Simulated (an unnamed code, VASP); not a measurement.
One calculation of As, two programs

File POSCAR:

```
As
1.0
    4.8073435832      0.0000000000      0.0000000000
    0.0000000000      3.6338992309      0.0000000000
    0.0000000000      0.0000000000     28.2703730404
As
4
Direct
    0.0760355816      0.0000000000      0.3777315121
    0.4239644184      0.5000000000      0.3777315121
    0.5760355816      0.5000000000      0.2943501748
    0.9239644184      0.0000000000      0.2943501748
```

Contents of INCAR.step1:

```
PREC = Accurate
ENCUT = 520
ISMEAR = 0
SIGMA = 0.01
LREAL = False
LASPH = True
NELM = 80
LDIPOL = True
IDIPOL = 3
DIPOL = 0.5 0.5 0.336
NBANDS = 18
GGA = PE
ALGO = Normal
EDIFF = 1E-4
LWAVE = True
LCHARG = False
```

The input INCAR.step2:

```
PREC = Accurate
ENCUT = 520
EDIFF = 1E-6
ISMEAR = 0
SIGMA = 0.01
LREAL = False
LASPH = True
NELM = 80
ALGO = Normal
ISIF = 2
LWAVE = False
LCHARG = True
LDIPOL = True
IDIPOL = 3
DIPOL = 0.5 0.5 0.336
METAGGA = R2SCAN
LMIXTAU = True
LELF = True
LVHAR = True
LVACPOTAV = True
NBANDS = 18
ISTART = 1
```

The input KPOINTS:

```
regular mesh
0
Gamma
  6 8 1
```

Input for the unnamed code:

```yaml
crystal:
  lattice:
    - [4.8073435832, 0.0, 0.0]
    - [0.0, 3.6338992309, 0.0]
    - [0.0, 0.0, 28.2703730404]
  atoms:
    - { symbol: As, position: [0.0760355816, 0.0, 0.3777315121] }
    - { symbol: As, position: [0.4239644184, 0.5, 0.3777315121] }
    - { symbol: As, position: [0.5760355816, 0.5, 0.2943501748] }
    - { symbol: As, position: [0.9239644184, 0.0, 0.2943501748] }
  periodic: [true, true, false]
kpoints:
  mp_grid: { grid: [6, 8, 1] }
  band_path:
    path: [[0.0, 0.0, 0.0], [0.5, 0.0, 0.0], [0.5, 0.5, 0.0], [0.0, 0.5, 0.0]]
    npoints: 1
hamiltonian:
  xc: r2scan
scf:
  occupations: { method: fixed }
  n_extra_bands: 5
output:
  forces: true
  stress: true
  eigenvalues: true
```

Alike in both runs: task single point; functional r2SCAN; k mesh 6 × 8 × 1; no spin polarisation.

```csv
,VASP,unnamed code
version,VASP 6.6.1,unnamed code
potentials or method,"VASP PAW PBE potentials, release 64 (As)","plane waves, PAW"
plane-wave cutoff (eV),520,500
occupations,"gaussian, width 0.01 eV",fixed
valence electrons in the cell,20,60
```

VASP gave:

```
gap on the k mesh at the Fermi level (eV) : 1.13
rms of the force components (eV/Å)        : 0.021
```

Problem. Which values does the unnamed code return?

Solution. gap on the k mesh at the Fermi level (eV): 1.14; rms of the force components (eV/Å): 0.001.

VASP's potentials were made for PBE, not for r2SCAN. Atom by atom the forces differ by 0.021 eV/Å (rms over components). VASP's potentials hold 20 valence electrons a cell and the unnamed code's 60, so a difference there can come from the potentials and not from the codes.

Time and hardware:

- unnamed code: 13 s of wall time on 4 threads of an Intel Xeon Platinum 8375C (Ice Lake), started by `dft run input.yaml --threads 4 --pin off --max-ram 5529MiB --backend cpu --events-out ev --progress --plain --runs-dir out`.

Each time is that of a single run on a shared host, so it is rough. A run may also have computed things that aren't shown. The unnamed code was a development build.
